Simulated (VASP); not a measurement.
Here is a VASP 6.6.1 calculation.

The input INCAR:

```
PREC = Accurate
ENCUT = 600
EDIFF = 1E-6
ISMEAR = 0
SIGMA = 0.1
LREAL = F
LASPH = T
NELM = 200
ALGO = Normal
ISIF = 2
LWAVE = F
LCHARG = F
ISPIN = 2
MAGMOM = 0 0 0 0 0 1
LORBIT = 11
GGA = PE
NBANDS = 41
GGA_COMPAT = F
```

The input KPOINTS:

```
regular mesh
0
Gamma
  6 6 4
```

File POSCAR:

```
BeZn4O
1.0
    4.1573599300      0.0000000000      0.0000000000
   -2.0786799600      3.6003793100      0.0000000000
    0.0000000000      0.0000000000      4.8637883200
Be Zn O
1 4 1
Direct
    0.0000000000      0.0000000000      0.0000000000
    0.3333333300      0.6666666700      0.0000000000
    0.6666666700      0.3333333300      0.0000000000
    0.3333333300      0.6666666700      0.5000000000
    0.6666666700      0.3333333300      0.5000000000
    0.0000000000      0.0000000000      0.5000000000
```

Potentials or basis: VASP PAW PBE potentials, release 64 (Be, Zn, O).

Launch:

```console
$ cat potpaw_PBE.64/Be/POTCAR potpaw_PBE.64/Zn/POTCAR potpaw_PBE.64/O/POTCAR > POTCAR
$ mpirun -np 1 vasp_std > vasp.out
```

Problem. What does it give for the net moment?

Solution. 0.01 μB per cell.

Problem. Predict the band gap on the k mesh.

Solution. Zero (filled and empty bands overlap).

Problem. Predict the pressure.

Solution. 12.2 GPa.

Stress tensor (GPa, compression positive):
```
 9.33  0.00  0.00
 0.00  9.33  0.00
 0.00  0.00 18.07
```

Caveat: the stress differs along the axes, from 9 to 18 GPa.

The PBE single point behind this (6 atoms in its input) needed 3.5 min on one MPI rank of virtual AMD Turin. The host was shared, so the time is rough.
